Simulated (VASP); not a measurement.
A run of VASP 6.6.1 is set up as follows.

File POSCAR:

```
TiO
1.0
    2.7202516116      0.0000000000      0.0000000000
   -1.3601258058      2.4797968425      0.0000000000
    0.0000000000      0.0000000000      5.5705398661
Ti O
2 2
Direct
    0.3333333333      0.6666666667      0.2500000000
    0.6666666667      0.3333333333      0.7500000000
    0.0000000000      0.0000000000      0.0000000000
    0.0000000000      0.0000000000      0.5000000000
```

Contents of INCAR.step1:

```
ALGO = Normal ; EDIFF = 1E-4
ENCUT = 520 ; GGA = PE
ISMEAR = 0 ; LASPH = T
LCHARG = F ; LDAU = T
LDAUJ = 0 0 ; LDAUL = 2 -1
LDAUTYPE = 2 ; LDAUU = 4 0
LMAXMIX = 4 ; LREAL = F
LWAVE = T ; NBANDS = 26
NELM = 150 ; PREC = Accurate
SIGMA = 0.03
```

File INCAR.step2:

```
ALGO = Normal ; EDIFF = 1E-7
ENCUT = 520 ; ISIF = 2
ISMEAR = 0 ; ISTART = 1
LASPH = T ; LCHARG = F
LDAU = T ; LDAUJ = 0 0
LDAUL = 2 -1 ; LDAUPRINT = 1
LDAUTYPE = 2 ; LDAUU = 4 0
LMAXMIX = 4 ; LMIXTAU = T
LREAL = F ; LWAVE = F
METAGGA = R2SCAN ; NBANDS = 26
NELM = 150 ; PREC = Accurate
SIGMA = 0.03
```

The input KPOINTS:

```
k-points
0
Gamma
  12 12 6
```

Potentials or basis: VASP PAW PBE potentials, release 64 (Ti_sv, O).

Launch:

```sh
$ cat potpaw_PBE.64/Ti_sv/POTCAR potpaw_PBE.64/O/POTCAR > POTCAR
$ cp INCAR.step1 INCAR
$ mpirun -np 1 vasp_std > vasp.out
$ cp INCAR.step2 INCAR
$ mpirun -np 1 vasp_std > vasp.out
```

Q: What does it give for the pressure?

A: 20.3 GPa.

Q: Estimate the largest force.

A: 0.090 eV/Å.

Q: What does it give for the band gap on the k mesh?

A: Zero (bands 18 and 19 overlap by 0.16 eV).

Stress tensor (GPa, compression positive):
```
33.38  0.00  0.00
 0.00 11.39  0.00
 0.00  0.00 16.17
```

Caveat: the cell differs from its parent crystal (strain -0.0500 x Voigt [1, 0, 0, 0, 0, 0]); the stress differs along the axes, from 11 to 33 GPa; the PAW data sets were made with another functional, which shifts forces and pressure a little; U without spin polarisation on a metal has little footing.

The r2SCAN+U single point behind this (4 atoms in its input) needed 6.2 min on one MPI rank of Intel Xeon 6975P-C (Granite Rapids). The host was shared, so the time is rough.
